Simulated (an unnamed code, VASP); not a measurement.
## NaW: VASP beside the unnamed code

```
Na W
1.0
     4.18638    0.00000    0.00000
     0.00000    4.18638    0.00000
     0.00000    0.00000    4.39805
Na W
1 1
Direct
  0.50000 0.50000 0.14958
  0.50000 0.50000 0.54558
```

Alike in both runs: task single point; functional PBE; k mesh 4 × 4 × 4; occupations gaussian, width 0.1 eV; no spin polarisation.

|  | VASP | unnamed code |
| --- | --- | --- |
| version | VASP 6.6.1 | unnamed code |
| potentials or method | VASP PAW PBE potentials, release 64 (Na_pv, W_sv) | scalar-relativistic, plane waves, PAW |
| plane-wave cutoff (eV) | 520 | 420 |
| valence electrons in the cell | 21 | 23 |

```csv
,VASP,unnamed code,unnamed code less VASP
gap on the k mesh at the Fermi level (eV),none,none,-
pressure (GPa),19.1,17.5,-1.57
"traceless stress, the component that is largest in VASP (GPa)",56.51,52.85,-3.659
rms of the force components (eV/Å),10.541,9.735,-0.8059
```

Atom by atom the forces differ by 0.806 eV/Å (rms over components). A gap of «none» marks a metal or a gap that the smearing closes. With one functional, cell and mesh, what is left measures potentials, basis and numerics. VASP's potentials hold 21 valence electrons a cell and the unnamed code's 23, so a difference there can come from the potentials and not from the codes.

The k mesh is coarse, so the values compare programs but aren't converged. Spin-orbit coupling is off throughout.

Run times:

- unnamed code: 2.2 s of wall time on 1 thread of an Arm Neoverse V2, started by `dft run input.yaml --threads 1 --pin off --max-ram 2560MiB --backend cpu --events-out ev --progress --plain --runs-dir out`.

Each run was timed once on a host shared with other jobs, which can slow it. A run may also have computed things that aren't shown. The unnamed code was a development build.
